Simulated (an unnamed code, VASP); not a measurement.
## One calculation of GaP, two programs

```xyz
2
Lattice="0.0791 2.7228 2.7228 2.7228 0.0791 2.7228 2.7228 2.7228 0.0791" Properties=species:S:1:pos:R:3 pbc="T T T"
Ga    0.0114    0.0114    0.0114
P     1.3698    1.3698    1.3698
```

Change from the starting cell: epitaxial_111 strain -3.0%.

Alike in both runs: task single point; functional r2SCAN; k mesh 8 × 8 × 8; no spin polarisation.

|  | VASP | unnamed code |
| --- | --- | --- |
| version | VASP 6.6.1 | unnamed code |
| potentials or method | VASP PAW PBE potentials, release 64 (Ga_d, P) | plane waves, PAW |
| plane-wave cutoff (eV) | 520 | 500 |
| occupations | gaussian, width 0.01 eV | fixed |
| valence electrons in the cell | 18 | 18 |

VASP gave:

```
gap on the k mesh at the Fermi level (eV)                     : 1.50
pressure (GPa)                                                : 4.7
traceless stress, the component that is largest in VASP (GPa) : -2.34
rms of the force components (eV/Å)                            : 0.003
```

Estimate the unnamed code's values.

gap on the k mesh at the Fermi level (eV): 1.50; pressure (GPa): 4.7; traceless stress, the component that is largest in VASP (GPa): -2.34; rms of the force components (eV/Å): 0.004.

VASP's potentials were made for PBE, not for r2SCAN. Atom by atom the forces differ by 0.000 eV/Å (rms over components).

How long it took:

- unnamed code: 3.5 s of wall time on 2 threads of an AMD EPYC 7R13 (Zen 3), started by `dft run input.yaml --threads 2 --pin off --max-ram 29491MiB --backend cpu --events-out ev --progress --plain --runs-dir out`.

Each time is that of a single run on a host shared with other jobs, which can slow it. A run may also have computed things that aren't shown. The unnamed code was a development build. These times show the scale of the cost.
